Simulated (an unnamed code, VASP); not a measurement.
Two plane-wave programs on Al3BSb2

```
CELL_PARAMETERS angstrom
3.20625 0.00000 0.00000
0.00000 3.20625 0.00000
0.00000 0.00000 11.23370
ATOMIC_POSITIONS crystal
Al 0.00000 0.00000 0.66523
Al 0.00000 0.00000 0.24796
Al 0.50000 0.50000 0.81430
B 0.50000 0.50000 0.28567
Sb 0.00000 0.00000 0.99644
Sb 0.50000 0.50000 0.49041
```

Change from the starting cell: species swapped into the Dy2CuAg3 type (P4mm, No. 99).

Alike in both runs: functional PBE; k mesh 5 × 5 × 2; occupations gaussian, width 0.2 eV; no spin polarisation.

The unnamed code relaxed the structure, and its values are those at the end. VASP's run is a single point on that final structure, the one shown.

|  | VASP | unnamed code |
| --- | --- | --- |
| version | VASP 6.6.1 | unnamed code |
| potentials or method | VASP PAW PBE potentials, release 64 (Al, B, Sb_d_GW) | scalar-relativistic, plane waves, PAW |
| plane-wave cutoff (eV) | 560 | 420 |
| valence electrons in the cell | 42 | 42 |

```csv
,VASP,unnamed code,unnamed code less VASP
gap on the k mesh at the Fermi level (eV),none,none,-
pressure (GPa),0.4,0.5,+0.07
rms of the force components (eV/Å),0.023,0.023,+0.0006
```

A gap of «none» marks a metal or a gap that the smearing closes.

The k mesh is coarse, so the values compare programs but aren't converged. Neither program's run includes spin-orbit coupling.

Time and hardware:

- unnamed code: 22 s of wall time on 1 thread of an AMD EPYC 9R45 (Zen 5), started by `dft run input.yaml --threads 1 --pin off --max-ram 2560MiB --backend cpu --events-out ev --progress --plain --runs-dir out`.

Each time is that of a single run on a host shared with other jobs, which can slow it. The unnamed code's time covers its whole relaxation, of 17 steps. The unnamed code was a development build. These times show the scale of the cost.
